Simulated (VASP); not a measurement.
Input of a VASP 6.6.1 run:

Contents of INCAR:

```
PREC = Accurate
ENCUT = 500
EDIFF = 1E-6
ISMEAR = -1
SIGMA = 0.04
LREAL = False
LASPH = True
NELM = 120
ALGO = Normal
ISIF = 2
LWAVE = False
LCHARG = False
GGA = PE
NBANDS = 16
GGA_COMPAT = False
```

The input KPOINTS:

```
regular mesh
0
Gamma
  5 5 5
```

The input POSCAR:

```
SiRu
1.0
    2.9161240700      0.0000000000      0.0000000000
    0.0000000000      2.9161240700      0.0000000000
    0.0000000000      0.0000000000      2.9161240700
Ru Si
1 1
Direct
    0.0000000000      0.0000000000      0.0000000000
    0.5000000000      0.5000000000      0.5000000000
```

Potentials or basis: VASP PAW PBE potentials, release 64 (Ru_pv, Si).

Launch:

```bash
$ cat potpaw_PBE.64/Ru_pv/POTCAR potpaw_PBE.64/Si/POTCAR > POTCAR
$ mpirun -np 1 vasp_std > vasp.out
```

Problem. Predict the band gap on the k mesh.

Solution. 0.64 eV, direct.

Problem. What does it give for the pressure?

Solution. 5.3 GPa.

Caveat: the k points lie up to 0.43 Å⁻¹ apart. A hybrid or GW would open this gap; PBE tends to underestimate it.

Cost: the PBE single point behind this (2 atoms in its input) took 6.9 s (wall time) on one MPI rank of AMD EPYC 7R13. The host was shared, so the time is rough.
